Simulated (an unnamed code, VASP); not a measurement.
Cr: VASP beside the unnamed code

```
Cr
1.0
     4.08467    0.00000    0.00000
    -2.04233    3.53743    0.00000
     0.00000    0.00000    2.20923
Cr
3
Direct
  0.00000 0.00000 0.00000
  0.33333 0.66667 0.50000
  0.66667 0.33333 0.50000
```

Alike in both runs: task single point; functional RPBE; k mesh 10 × 10 × 15; occupations fermi-dirac, width 0.05 eV; collinear spin.

|  | VASP | unnamed code |
| --- | --- | --- |
| version | VASP 6.6.1 | unnamed code |
| potentials or method | VASP PAW PBE potentials, release 64 (Cr_pv) | plane waves (420 eV) with PAW, scalar-relativistic |
| plane-wave cutoff (eV) | 500 | 420 |
| valence electrons in the cell | 36 | 42 |

```csv
,VASP,unnamed code,unnamed code less VASP
net moment per atom (μB),0.00,0.00,-0.001
```

VASP's potentials were made for PBE, not for RPBE. VASP's potentials hold 36 valence electrons a cell and the unnamed code's 42, so a difference there can come from the potentials and not from the codes. The unnamed code's warnings: seeded moment not kept.

Run times:

- unnamed code: 13 s of wall time on 2 threads of an Arm Neoverse V1.

Each time is that of a single run on a shared host, so it is rough. A run may also have computed things that aren't shown. The unnamed code was a development build. These times show the scale of the cost.
